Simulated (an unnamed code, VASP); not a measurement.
# Nb: VASP beside the unnamed code

```
Nb
1.0
    -1.62311    1.62311    1.62311
     1.62311   -1.62311    1.62311
     1.62311    1.62311   -1.62311
Nb
1
Direct
  0.00000 0.00000 0.00000
```

Alike in both runs: task single point; functional LDA; k mesh 14 × 14 × 14; occupations fermi-dirac, width 0.1 eV; no spin polarisation.

|  | VASP | unnamed code |
| --- | --- | --- |
| version | VASP 6.6.1 | unnamed code |
| potentials or method | VASP PAW LDA potentials, release 64 (Nb_sv), cutoff 520 eV | plane waves (420 eV) with PAW, scalar-relativistic |
| valence electrons in the cell | 13 | 13 |

|  | VASP | unnamed code | unnamed code less VASP |
| --- | --- | --- | --- |
| pressure (GPa) | 0.4 | 0.5 | +0.15 |

LDA's correlation is that of Perdew and Zunger in VASP and of Perdew and Wang (1992) in the unnamed code.

Cost of the runs:

- unnamed code: 0.59 s of wall time on 2 threads of an Arm Neoverse V2, started by `dft run input.yaml --threads 2 --pin off --max-ram 5120MiB --backend cpu --events-out ev --progress --plain --runs-dir out`.

Each time is that of a single run on a shared host, so it is rough. A time includes anything else that the run computed. The unnamed code was a development build.
